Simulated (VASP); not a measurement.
# Se (P3_121) in VASP: further runs, part 2 of 2

VASP 6.6.1. The steps go on from the part before.

### 3 Vibrations by perturbation theory, PBEsol

Contents of INCAR:

```
PREC = Accurate
ENCUT = 520
EDIFF = 1E-8
ISMEAR = -1
SIGMA = 0.05
LREAL = False
LASPH = True
NELM = 80
ALGO = Normal
ISIF = 2
LWAVE = False
LCHARG = False
GGA = PS
IBRION = 8
NSW = 1
```

Contents of KPOINTS:

```
Automatic mesh
0
Gamma
  7 7 6
```

Contents of POSCAR:

```
Se
1.0
    4.3662000000      0.0000000000      0.0000000000
   -2.1831000000      3.7812401180      0.0000000000
    0.0000000000      0.0000000000      4.9536000000
Se
3
Direct
    0.7746000000      0.7746000000      0.0000000000
    0.0000000000      0.2254000000      0.6666666667
    0.2254000000      0.0000000000      0.3333333333
```

Potentials or basis: VASP PAW PBE potentials, release 64 (Se).

Started as:

```
$ cat potpaw_PBE.64/Se/POTCAR > POTCAR
$ mpirun -np 1 vasp_std > vasp.out
```

OUTCAR:

```text
PREC = Accurate
   ENCUT = 520
   EDIFF = 1E-8
   ISMEAR = -1
   LREAL = False
   LASPH = True
   NELM = 80
   ISIF = 2
   GGA = PS
   IBRION = 8
   NSW = 1

 ion  position               nearest neighbor table
   1  0.775  0.775  0.000-   2 2.37   3 2.37
   2  0.000  0.225  0.667-   1 2.37   3 2.37
   3  0.225  0.000  0.333-   1 2.37   2 2.37

  LATTYP: Found a hexagonal cell.
 ALAT       =     4.3662000000
 C/A-ratio  =     1.1345334616

  Lattice vectors:

 A1 = (   4.3662000000,   0.0000000000,   0.0000000000)
 A2 = (  -2.1831000000,   3.7812401180,   0.0000000000)
 A3 = (   0.0000000000,   0.0000000000,   4.9536000000)

Analysis of symmetry for initial positions (statically):
=====================================================================
 Subroutine PRICEL returns:
 Original cell was already a primitive cell.

 Routine SETGRP: Setting up the symmetry group for a
 hexagonal supercell.

 Subroutine GETGRP returns: Found  6 space group operations
 (whereof  2 operations were pure point group operations)
 out of a pool of 24 trial point group operations.

The static configuration has the point symmetry C_2 .
 The point group associated with its full space group is D_3 .

Analysis of symmetry for dynamics (positions and initial velocities):
=====================================================================
 Subroutine PRICEL returns:
 Original cell was already a primitive cell.

 Routine SETGRP: Setting up the symmetry group for a
 hexagonal supercell.

 Subroutine GETGRP returns: Found  6 space group operations
 (whereof  2 operations were pure point group operations)
 out of a pool of 24 trial point group operations.

The dynamic configuration has the point symmetry C_2 .
 The point group associated with its full space group is D_3 .

 Subroutine INISYM returns: Found  6 space group operations
 (whereof  2 operations are pure point group operations),
 and found     1 'primitive' translations

----------------------------------------------------------------------------------------

                                     Primitive cell

  volume of cell :      81.7822

  direct lattice vectors                    reciprocal lattice vectors
     4.366200000  0.000000000  0.000000000     0.229032110  0.132231751  0.000000000
[... 521 lines left out ...]
      8       0.7918      2.00000
      9       1.6704      2.00000
     10       4.4311      0.00000
     11       4.8229      0.00000
     12       5.5821      0.00000
     13       8.7901      0.00000

 [... further k-points ...]

------------------------ aborting loop because EDIFF is reached ----------------------------------------

  FORCE on cell =-STRESS in cart. coord.  units (eV):
  Direction    XX          YY          ZZ          XY          YZ          ZX
  --------------------------------------------------------------------------------------
  -------------------------------------------------------------------------------------
  Total       -0.0811835     -0.0811835      0.7146269      0.0000000      0.0000000      0.0000000
  in kB       -1.5904486     -1.5904486     14.0001005      0.0000000      0.0000000      0.0000000
  external PRESSURE =       3.6064011 kB  Pullay stress =       0.0000000 kB

 VOLUME and BASIS-vectors are now :
 -----------------------------------------------------------------------------
  energy-cutoff  :      520.00
  volume of cell :       81.78
      direct lattice vectors                 reciprocal lattice vectors
     4.366200000  0.000000000  0.000000000     0.229032110  0.132231751  0.000000000
    -2.183100000  3.781240118  0.000000000     0.000000000  0.264463501  0.000000000
     0.000000000  0.000000000  4.953600000     0.000000000  0.000000000  0.201873385

 POSITION                                       TOTAL-FORCE (eV/Angst)
 -----------------------------------------------------------------------------------
      1.69103      2.92895      0.00000        -0.166463     -0.288322     -0.000000
     -0.49207      0.85229      3.30240        -0.166463      0.288322      0.000000
      0.98414      0.00000      1.65120         0.332925      0.000000     -0.000000
 -----------------------------------------------------------------------------------
    total drift:                                0.000000      0.000000      0.000000

  FREE ENERGIE OF THE ION-ELECTRON SYSTEM (eV)
  ---------------------------------------------------
  free  energy   TOTEN  =       -11.4861657364 eV

  energy  without entropy=      -11.4861651129  energy(sigma->0) =      -11.48616542

[... ionic steps 2 to 3 ...]

--------------------------------------- Ionic step        4  -------------------------------------------

------------------------ aborting loop because EDIFF is reached ----------------------------------------

[... ionic steps 5 to 5 ...]

--------------------------------------- Ionic step        6  -------------------------------------------

 Free energy of the ion-electron system (eV)
  ---------------------------------------------------
  ---------------------------------------------------
  free energy    TOTEN  =        -0.08664414 eV

  energy without entropy =       -0.08664414

------------------------ aborting loop because EDIFF is reached ----------------------------------------

 INTERNAL STRAIN TENSOR  FOR ION    1  DIRECTION 3   (eV/Angst):
 -----------------------------------------------------------------------------
     4.07043  2.45089  5.97015
     2.25552 -4.07403 10.37282
     5.89037 10.20585 -0.00148

 INTERNAL STRAIN TENSOR FOR ION    3 for displacements in x,y,z  (eV/Angst):
          X           Y           Z          XY          YZ          ZX
  --------------------------------------------------------------------------------
  x   -12.99781    -6.32065   -12.17352    -0.00000    -4.82768     0.00000
  y     0.00000    -0.00000     0.00000    -3.27084    -0.00000    -4.62595
  z     0.00000     0.00000     0.00000    -4.80094     0.00000   -11.96819

 SECOND DERIVATIVES (NOT SYMMETRIZED)
 ------------------------------------
               1X          1Y          1Z          2X          2Y          2Z          3X          3Y          3Z
  1X    -4.450988   -1.969012   -1.843102    0.515036    0.571523    0.001805    3.935952    1.397488    1.841297
  1Y    -1.969012   -6.724607    1.064115   -0.577578    5.072761   -2.125105    2.546590    1.651846    1.060990
  1Z    -1.842511    1.063774   -9.124217   -0.001219   -2.129659    4.562108    1.843729    1.065885    4.562108
  2X     0.515036   -0.571523   -0.001805   -4.450988    1.969012    1.843102    3.935952   -1.397488   -1.841297
  2Y     0.577578    5.072761   -2.125105    1.969012   -6.724607    1.064115   -2.546590    1.651846    1.060990
  2Z     0.001219   -2.129659    4.562108    1.842511    1.063774   -9.124217   -1.843729    1.065885    4.562108
  3X     3.930708    2.549617    1.839493    3.930708   -2.549617   -1.839493   -7.861416   -0.000000    0.000000
  3Y     1.400516    1.657089    1.064115   -1.400516    1.657089    1.064115    0.000000   -3.314179   -2.128231
  3Z     1.844948    1.063774    4.562108   -1.844948    1.063774    4.562108    0.000000   -2.127548   -9.124217

 Eigenvectors and eigenvalues of the dynamical matrix
 ----------------------------------------------------

   1 f  =    7.082954 THz    44.503513 2PiTHz  236.261916 cm-1    29.292731 meV
             X         Y         Z           dx          dy          dz
      1.691029  2.928949  0.000000     0.288675    0.500000    0.000000
     -0.492071  0.852292  3.302400     0.288675   -0.500000   -0.000000
      0.984141  0.000000  1.651200    -0.577350   -0.000000   -0.000000
[... 43 lines left out ...]
   9 f/i=    0.003435 THz     0.021584 2PiTHz    0.114588 cm-1     0.014207 meV
             X         Y         Z           dx          dy          dz
      1.691029  2.928949  0.000000    -0.576578   -0.026011   -0.000063
     -0.492071  0.852292  3.302400    -0.576544   -0.025247    0.000066
      0.984141  0.000000  1.651200    -0.577223   -0.025600   -0.000003

--------------------------------------------------------------------------------------------------------

 ELASTIC MODULI CONTR FROM IONIC RELAXATION (kBar)
 Direction    XX          YY          ZZ          XY          YZ          ZX
 --------------------------------------------------------------------------------
 XX        -437.7706   -238.8634   -426.3805     -0.0000   -165.4078     -0.0000
 YY        -238.8634   -437.7706   -426.3805     -0.0000    165.4078      0.0000
 ZZ        -426.3805   -426.3805   -537.3669     -0.0000      0.0000      0.0000
 XY          -0.0000     -0.0000     -0.0000    -99.9799      0.0000   -162.4175
 YZ        -165.4078    165.4078      0.0000      0.0000   -339.5956      0.0000
 ZX          -0.0000     -0.0000     -0.0000   -162.4175      0.0000   -340.7870
 --------------------------------------------------------------------------------
```

OSZICAR:

```text
N       E                     dE             d eps       ncg     rms          rms(c)
DAV:   1     0.856693360389E+02    0.85669E+02   -0.72417E+03  1040   0.114E+03
DAV:   2    -0.533061774889E+01   -0.91000E+02   -0.87401E+02  1416   0.176E+02
DAV:   3    -0.115244342409E+02   -0.61938E+01   -0.61548E+01  1280   0.529E+01
DAV:   4    -0.115865024898E+02   -0.62068E-01   -0.61998E-01  1200   0.616E+00
[... 37 lines left out ...]
RMM:   5    -0.866581023160E-01   -0.17870E-04   -0.10798E-05  6291   0.181E-02    0.442E-03
RMM:   6    -0.866405577451E-01    0.17545E-04   -0.48446E-08  6306   0.515E-03    0.879E-04
RMM:   7    -0.866426136984E-01   -0.20560E-05    0.11194E-08  6626   0.117E-03    0.339E-04
RMM:   8    -0.866441507738E-01   -0.15371E-05    0.48972E-08  6367   0.540E-04    0.105E-04
RMM:   9    -0.866441436056E-01    0.71683E-08    0.42605E-08  6452   0.162E-04    0.287E-05
 Linear response finished
```

stdout:

```text
POSCAR found type information on POSCAR Se
 POSCAR found :  1 types and       3 ions
 scaLAPACK will be used
 -----------------------------------------------------------------------------
|                                                                             |
|                                                                             |
|     You enforced a specific xc type in the INCAR file but a different       |
|     I HOPE YOU KNOW WHAT YOU ARE DOING!                                     |
|                                                                             |
 -----------------------------------------------------------------------------

 LDA part: xc-table for (Slater+PW92), standard interpolation
 POSCAR, INCAR and KPOINTS ok, starting setup
 FFT: planning ... GRIDC
 FFT: planning ... GRID_SOFT
 FFT: planning ... GRID
 WAVECAR not read
 entering main loop
 Linear response reoptimize wavefunctions to high precision
 Linear response DOF=           2
 Linear response progress:
 first order change of Fermi-energy   0.25543E+00
 force on displaced ion       1 direction 1 :  -4.451  -1.969  -1.843
 Linear response progress:
 first order change of Fermi-energy  -0.15763E-03
 force on displaced ion       1 direction 3 :  -1.839   1.069  -9.124
 Linear response finished
```

It took 2.4 min on 1 thread of Intel Xeon 6975P-C (Granite Rapids), shared host; peak memory 0.43 GiB.

Results:

```yaml
Highest_phonon_frequency_at_Γ: 236 cm⁻¹
```

Phonon frequencies in cm⁻¹ (negative: imaginary):
```tsv
q point	frequencies
(0.000, 0.000, 0.000)	0 0 0 94 132 132 235 235 236
```

Caveat: the PAW data sets were made with another functional, which shifts forces and pressure a little.

### 4 Elastic constants, PBEsol

Contents of INCAR:

```
SYSTEM = Se
ALGO = Normal ; EDIFF = 1E-8
ENCUT = 600 ; GGA = PS
IBRION = 6 ; ISIF = 3
ISMEAR = -1 ; LASPH = .TRUE.
LCHARG = .FALSE. ; LREAL = .FALSE.
LWAVE = .FALSE. ; NELM = 80
NFREE = 2 ; NSW = 1
POTIM = 0.015 ; PREC = Accurate
SIGMA = 0.05
```

Contents of KPOINTS:

```
k-points
0
G
  5 5 4
  0 0 0
```

POSCAR is that of step 3.

Started as:

```
$ cat potpaw_PBE.64/Se/POTCAR > POTCAR
$ mpirun -np 1 vasp_std > vasp.out
```

Wall time 4 min (1 thread of Intel Xeon 6975P-C (Granite Rapids), shared host); peak memory 0.3 GiB.

The run converged. Its results:

| Property | Result |
| --- | --- |
| Voigt bulk modulus | 18 GPa |
| Highest phonon frequency at Γ | 236 cm⁻¹ |

Phonon frequencies in cm⁻¹ (negative: imaginary):
```tsv
q point	frequencies
(0.000, 0.000, 0.000)	0 0 0 93 132 132 235 235 236
```

Elastic tensor in Voigt notation (GPa, in the Cartesian axes of the cell as first typed):
```
12  4 14  5  0  0
 4 12 14 -5  0  0
14 14 75  0  0  0
 5 -5  0 16  0  0
 0  0  0  0 16  5
 0  0  0  0  5  4
```

Clamped-ion elastic tensor (GPa):
```
 56  28  57  22   0   0
 28  56  57 -22   0   0
 57  57 128   0   0   0
 22 -22   0  50   0   0
  0   0   0   0  50  22
  0   0   0   0  22  14
```

On the elastic constants: the pressures along x, y and z are −0.15, −0.15 and 1.4 GPa, from OUTCAR's first "in kB" line. That line isn't among those quoted here. With IBRION = 6, VASP's tables follow a convention in which the nine constants of the upper-left block (C11, C12, …, C33) lack the cell's pressure, while stability, moduli and sound speeds follow from the slopes of stress against strain, which include it. So each of those nine had the mean of the pressures along its two axes added, and the others, such as C44, are unchanged. For a stress that isn't hydrostatic this is approximate, and the constants may still be off by about 1.6 GPa.

Caveat: the PAW data sets were made with another functional, which shifts forces and pressure a little.
